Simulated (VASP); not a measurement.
# MgCd2O3 (P4mm) in VASP: a series of runs, part 2 of 2

VASP 6.6.1. The steps go on from the part before.

## Step 3: Relaxation of cell and atoms, PBE

This run uses another cell than the first one, of 17.29 Å³/atom.

File INCAR:

```
PREC     = Accurate       # precision mode
ENCUT    = 600            # plane-wave cutoff, eV
EDIFF    = 1E-7           # SCF threshold, eV
ISMEAR   = 0              # smearing method
SIGMA    = 0.15           # smearing width, eV
LREAL    = F              # projectors in reciprocal space
LASPH    = T              # aspherical terms in the spheres
NELM     = 120            # most SCF steps
ALGO     = Normal         # electronic algorithm
ISIF     = 3              # what is computed and relaxed
LWAVE    = F              # write WAVECAR
LCHARG   = F              # write CHGCAR
GGA      = PE             # functional
IBRION   = 2              # ionic algorithm
NSW      = 36             # ionic steps
EDIFFG   = -0.08          # ionic threshold
GGA_COMPAT= F            
NELMIN   = 4
```

File KPOINTS:

```
regular mesh
0
Gamma
  3 3 2
```

File POSCAR:

```
MgCd2O3
1.0
    3.6699330800      0.0000000000      0.0000000000
    0.0000000000      3.6699330800      0.0000000000
    0.0000000000      0.0000000000      7.7045801500
Mg Cd O
1 2 3
Direct
    0.5000000000      0.5000000000      0.4927968100
    0.0000000000      0.0000000000      0.7012731100
    0.0000000000      0.0000000000      0.2268702100
    0.5000000000      0.0000000000      0.8571116700
    0.0000000000      0.5000000000      0.8571116700
    0.5000000000      0.5000000000      0.9427918200
```

Potentials or basis: VASP PAW PBE potentials, release 64 (Mg, Cd, O).

Started as:

```sh
$ cat potpaw_PBE.64/Mg/POTCAR potpaw_PBE.64/Cd/POTCAR potpaw_PBE.64/O/POTCAR > POTCAR
$ mpirun -np 1 vasp_std > vasp.out
```

OUTCAR:

```text
PREC = Accurate
   ENCUT = 600
   EDIFF = 1E-7
   ISMEAR = 0
   LREAL = F
   LASPH = T
   NELM = 120
   ISIF = 3
   GGA = PE
   IBRION = 2
   NSW = 36
   EDIFFG = -0.08
   NELMIN = 4

 ion  position               nearest neighbor table
   1  0.500  0.500  0.493-   2 3.05   2 3.05   2 3.05   2 3.05   3 3.31   3 3.31   3 3.31   3 3.31

   2  0.000  0.000  0.701-   4 2.19   5 2.19   5 2.19   4 2.19   1 3.05   1 3.05   1 3.05   1 3.05
                             3 3.66
   3  0.000  0.000  0.227-   1 3.31   1 3.31   1 3.31   1 3.31   2 3.66
   4  0.500  0.000  0.857-   6 1.95   6 1.95   2 2.19   2 2.19
   5  0.000  0.500  0.857-   6 1.95   6 1.95   2 2.19   2 2.19
   6  0.500  0.500  0.943-   4 1.95   5 1.95   4 1.95   5 1.95

  LATTYP: Found a simple tetragonal cell.
 ALAT       =     3.6699330800
 C/A-ratio  =     2.0993789211

  Lattice vectors:

 A1 = (   3.6699330800,   0.0000000000,   0.0000000000)
 A2 = (   0.0000000000,   3.6699330800,   0.0000000000)
 A3 = (   0.0000000000,   0.0000000000,   7.7045801500)

Analysis of symmetry for initial positions (statically):
=====================================================================
 Subroutine PRICEL returns:
 Original cell was already a primitive cell.

 Routine SETGRP: Setting up the symmetry group for a
 simple tetragonal supercell.

 Subroutine GETGRP returns: Found  8 space group operations
 (whereof  8 operations were pure point group operations)
 out of a pool of 16 trial point group operations.

The static configuration has the point symmetry C_4v.

Analysis of symmetry for dynamics (positions and initial velocities):
=====================================================================
 Subroutine PRICEL returns:
 Original cell was already a primitive cell.

 Routine SETGRP: Setting up the symmetry group for a
 simple tetragonal supercell.

 Subroutine GETGRP returns: Found  8 space group operations
 (whereof  8 operations were pure point group operations)
 out of a pool of 16 trial point group operations.

[... 124 lines left out ...]
  volume of cell :      103.77
 maximum number of plane-waves:      3503
 NGX is ok and might be reduce to    30

--------------------------------------- Ionic step        1  -------------------------------------------

 number of electron      43.9999987 magnetization

 Free energy of the ion-electron system (eV)
  ---------------------------------------------------
  ext. energy  EPLUGINS =         0.00000000
  ---------------------------------------------------
  free energy    TOTEN  =       -15.22058149 eV

  energy without entropy =      -15.18114494  energy(sigma->0) =      -15.20086322

------------------------ aborting loop because EDIFF is reached ----------------------------------------

  FORCE on cell =-STRESS in cart. coord.  units (eV):
  Direction    XX          YY          ZZ          XY          YZ          ZX
  --------------------------------------------------------------------------------------
  -------------------------------------------------------------------------------------
  Total        1.3974625      1.3974625     -1.8804031      0.0000000      0.0000000     -0.0000000
  in kB       21.5767227     21.5767227    -29.0332917      0.0000000      0.0000000     -0.0000000
  external PRESSURE =       4.7067179 kB  Pullay stress =       0.0000000 kB
[... 101 lines left out ...]
  FREE ENERGIE OF THE ION-ELECTRON SYSTEM (eV)
  ---------------------------------------------------
  free  energy   TOTEN  =       -15.7001222804 eV

  energy  without entropy=      -15.6544132753  energy(sigma->0) =      -15.67726778

 E-fermi :   2.0590     XC(G=0):  -9.9879

 val. band max:        2.0333904772   @ k =   0.3333   0.0000   0.0000
 cond. band min:       2.0689103796   @ k =   0.3333   0.0000   0.5000
 fundamental gap:      0.0355199024
 Fermi energy:         2.0590114438

 k-point     1 :       0.0000    0.0000    0.0000
  band No.  band energies     occupation
      1     -19.1771      2.00000
      2     -15.0936      2.00000
      3     -12.9077      2.00000
      4      -6.6039      2.00000
      5      -6.6039      2.00000
      6      -6.3994      2.00000
[... 163 lines left out ...]
     25       3.1164      0.00000
     26       3.2850      0.00000

[... ionic steps 4 to 15 ...]

--------------------------------------- Ionic step       16  -------------------------------------------

 number of electron      44.0000009 magnetization

------------------------ aborting loop because EDIFF is reached ----------------------------------------
[... 75 lines left out ...]
--------------------------------------- Ionic step       18  -------------------------------------------

 number of electron      44.0000008 magnetization

 Free energy of the ion-electron system (eV)
  ---------------------------------------------------
  ext. energy  EPLUGINS =         0.00000000
  ---------------------------------------------------
  free energy    TOTEN  =       -16.49731173 eV

  energy without entropy =      -16.46995726  energy(sigma->0) =      -16.48363449

 E-fermi :   2.5602     XC(G=0): -10.0900

 val. band max:        2.4738251772   @ k =   0.3333   0.0000   0.0000
 cond. band min:       2.6479331338   @ k =   0.3333   0.0000   0.5000
 fundamental gap:      0.1741079566
 Fermi energy:         2.5602241908

 k-point     1 :       0.0000    0.0000    0.0000
  band No.  band energies     occupation
      1     -19.7552      2.00000
      2     -14.9368      2.00000
      3     -12.6266      2.00000
      4      -6.6573      2.00000
      5      -6.6573      2.00000
      6      -6.1615      2.00000
[... 196 lines left out ...]
  FREE ENERGIE OF THE ION-ELECTRON SYSTEM (eV)
  ---------------------------------------------------
  free  energy   TOTEN  =       -16.4973117314 eV

  energy  without entropy=      -16.4699572559  energy(sigma->0) =      -16.48363449

 reached required accuracy - stopping structural energy minimisation
```

CONTCAR:

```text
MgCd2O3
   1.00000000000000
     3.5567219534726369   -0.0000000000000000   -0.0000000000000000
     0.0000000000000000    3.5567219534726369   -0.0000000000000000
    -0.0000000000000000    0.0000000000000000    7.6394084277076812
  Mg              Cd              O
     1     2     3
Direct
     0.5000000000000000    0.5000000000000000    0.4298804809565309
     0.0000000000000000    0.0000000000000000    0.7063726774490116
     0.0000000000000000    0.0000000000000000    0.1465562147585577
     0.5000000000000000    0.0000000000000000    0.9178893220352261
     0.0000000000000000    0.5000000000000000    0.9178893220352261
     0.5000000000000000    0.5000000000000000    0.9593672727654533

  0.00000000E+00  0.00000000E+00  0.00000000E+00
  0.00000000E+00  0.00000000E+00  0.00000000E+00
  0.00000000E+00  0.00000000E+00  0.00000000E+00
  0.00000000E+00  0.00000000E+00  0.00000000E+00
  0.00000000E+00  0.00000000E+00  0.00000000E+00
  0.00000000E+00  0.00000000E+00  0.00000000E+00
```

Run time: 4.4 min. Hardware: 1 thread of Intel Xeon 8481C, shared host; peak memory 0.25 GiB.

What came out:

```
Free energy                           : -16.4973 eV
Relaxed volume                        : 16.11 Å³/atom
Relaxed cell                          : a = 3.557 Å, b = 3.557 Å, c = 7.639 Å, α = 90.00°, β = 90.00°, γ = 90.00°
Space group after relaxing (to 0.1 Å) : P4mm (No. 99)
Energy gained by relaxing             : 212.8 meV/atom
Ionic steps                           : 18
Pressure after relaxing               : 0.2 GPa
Largest force after relaxing          : 0.074 eV/Å
Band gap on the k mesh                : zero (bands 22 and 23 overlap by 0.37 eV)
```

Forces in eV/Å, atoms in the order of the input:
```
Mg   0.000  0.000 -0.058
Cd   0.000  0.000 -0.071
Cd   0.000  0.000  0.073
O    0.000  0.000 -0.008
O    0.000  0.000 -0.008
O    0.000  0.000  0.074
```

Stress tensor (GPa, compression positive):
```
 0.29  0.00  0.00
 0.00  0.29  0.00
 0.00  0.00 -0.01
```

The path:
```csv
step,energy change (eV),largest force (eV/Å),pressure (GPa),volume (Å³)
1,0.0000,2.1883,0.47,103.77
2,-0.4068,0.8478,-1.93,104.51
3,-0.4795,0.7492,-3.13,104.94
4,-0.5814,0.7331,0.14,99.41
5,-0.5846,0.7222,0.97,98.26
6,-0.6683,0.7152,1.13,96.80
7,-0.8441,0.7539,3.02,92.49
8,-0.9437,0.6532,0.33,94.94
9,-0.9763,0.5610,-1.79,97.43
10,-1.0655,0.5731,-1.24,97.02
11,-1.1418,0.6424,0.20,96.33
12,-1.2136,0.4309,0.14,96.50
13,-1.2284,0.6357,0.21,96.57
14,-1.2679,0.1942,-0.20,97.09
15,-1.2747,0.0893,-0.41,97.39
16,-1.2748,0.0849,-0.42,97.41
17,-1.2766,0.1073,0.36,96.43
18,-1.2767,0.0738,0.19,96.64
```

Final structure:
```xyz
6
Lattice="3.5567 0.0000 0.0000 0.0000 3.5567 0.0000 0.0000 0.0000 7.6394" Properties=species:S:1:pos:R:3 pbc="T T T"
Mg    1.7784    1.7784    3.2840
Cd    0.0000    0.0000    5.3963
Cd    0.0000    0.0000    1.1196
O     1.7784    0.0000    7.0121
O     0.0000    1.7784    7.0121
O     1.7784    1.7784    7.3290
```

Caveat: the k points lie up to 0.59 Å⁻¹ apart in the final cell; semilocal functionals underestimate gaps, and a narrow one can read as zero; the relaxation stopped at a loose force limit of 0.08 eV/Å, so its end isn't a converged minimum.

The gap in the log of VASP goes by the Fermi energy; the results here count the filled bands.